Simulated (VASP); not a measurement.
Here is a VASP 6.6.1 calculation.

INCAR

```
ALGO = Normal
DIPOL = 0.5 0.5 0.297
EDIFF = 1E-7
ENCUT = 520
GGA = PE
IDIPOL = 3
ISIF = 2
ISMEAR = 0
LASPH = T
LCHARG = F
LDIPOL = T
LREAL = Auto
LWAVE = F
NBANDS = 48
NELM = 80
PREC = Accurate
SIGMA = 0.1
```

KPOINTS

```
k-points
0
Gamma
  5 3 1
```

File POSCAR:

```
Al9N
1.0
    5.7070863110      0.0000000000      0.0000000000
   -1.4267715777      9.7014842372      0.0000000000
    0.0000000000      0.0000000000     22.7903703877
Al N
18 2
Direct
    0.2662216041      0.0648864163      0.1755127245
    0.7662216041      0.0648864163      0.1755127245
    0.3354806058      0.3419224231      0.2192029851
    0.8354806058      0.3419224231      0.2192029851
    0.1493324061      0.5973296244      0.2279410371
    0.6493324061      0.5973296244      0.2279410371
    0.4631842064      0.8527368258      0.2366790893
    0.9631842064      0.8527368258      0.2366790893
    0.0319772075      0.1277109158      0.2808262501
    0.5319772075      0.1277109158      0.2808262501
    0.0997917578      0.4042231245      0.3301071117
    0.5997917578      0.4042231245      0.3301071117
    0.4144000538      0.6596656467      0.3369822073
    0.9144000538      0.6596656467      0.3369822073
    0.2263076930      0.9110819227      0.3449259125
    0.7263076930      0.9110819227      0.3449259125
    0.2962427187      0.1814071959      0.3857054641
    0.7962427187      0.1814071959      0.3857054641
    0.3799362750      0.9110819227      0.4348490270
    0.5726791109      0.9110819227      0.4348490270
```

Potentials or basis: VASP PAW PBE potentials, release 64 (Al, N).

The run is started by

```sh
$ cat potpaw_PBE.64/Al/POTCAR potpaw_PBE.64/N/POTCAR > POTCAR
$ mpirun -np 1 vasp_std > vasp.out
```

(1) Estimate the largest force.

(2) What does it give for the band gap on the k mesh?

Answers

(1) 7.711 eV/Å.

(2) zero (bands 32 and 33 overlap by 0.66 eV).

Caveat: the standard files for N, O and F lose accuracy on very short bonds.

Timing: the PBE single point behind this (20 atoms in its input) needed 43 min on one MPI rank of Intel Xeon 8259CL. The host was shared with other jobs.
